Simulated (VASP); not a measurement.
Write the native input for VASP 6.6.1 that does the following.

| Quantity | Value |
| --- | --- |
| Task | single point |
| Functional | LDA |
| Potentials or basis | VASP PAW LDA potentials, release 64 (Nb_sv, Te) |
| Cutoff | 500 eV |
| k mesh | 5 × 5 × 3 |
| Occupations | gaussian, width 0.05 eV |
| Spin | collinear spin, zero start |
| Starting moments | [0.0, 0.0, 0.0] μB |
| Fixed moment | 0 μB |
| Hubbard terms | Nb d U = 6.0 eV |
| Dipole correction | no |
| Further INCAR settings | ALGO = Normal; EDIFF = 1e-06; NBANDS = 24 |

The structure of NbTe2 lies in POSCAR:

```
NbTe2
1.0
    4.0628993100      0.0000000000      0.0000000000
   -2.0314496500      3.5185740100      0.0000000000
    0.0000000000      0.0000000000      6.5542998300
Nb Te
1 2
Direct
    0.0000000000      0.0000000000      0.0000000000
    0.3333333333      0.6666666667      0.2520000000
    0.6666666667      0.3333333333      0.7480000000
```

One way to write it, as run:

INCAR

```
SYSTEM = NbTe2
PREC = Accurate
ENCUT = 500
EDIFF = 1E-6
ISMEAR = 0
SIGMA = 0.05
LREAL = .FALSE.
LASPH = .TRUE.
NELM = 200
ALGO = Normal
ISIF = 2
LWAVE = .FALSE.
LCHARG = .TRUE.
ISPIN = 2
MAGMOM = 0 0 0
LORBIT = 11
NUPDOWN = 0.0
LMAXMIX = 4
LDAU = .TRUE.
LDAUTYPE = 2
LDAUL = 2 -1
LDAUU = 6 0
LDAUJ = 0 0
LDAUPRINT = 1
GGA = CA
LELF = .TRUE.
LVHAR = .TRUE.
NBANDS = 24
GGA_COMPAT = .FALSE.
```

KPOINTS

```
regular mesh
0
G
  5 5 3
  0 0 0
```

Potentials or basis: VASP PAW LDA potentials, release 64 (Nb_sv, Te).

Launch:

```console
$ cat potpaw_LDA.64/Nb_sv/POTCAR potpaw_LDA.64/Te/POTCAR > POTCAR
$ mpirun -np 1 vasp_std > vasp.out
```

Results of the run:

| Property | Result |
| --- | --- |
| Pressure | -5.7 GPa |
| Largest force | 0.076 eV/Å |
| Net moment | 0.00 μB per cell |
| Valence electrons inside the program's atomic spheres | Nb 10.08; Te 3.43 |

Caveat: the stress differs along the axes, from -8 to -2 GPa; the total moment is fixed, so each spin has its own Fermi level; the U is typed as a test and isn't derived for this compound.

Wall time 39 s on 1 thread of Intel Xeon 8481C (shared host), peak memory 0.2 GiB.
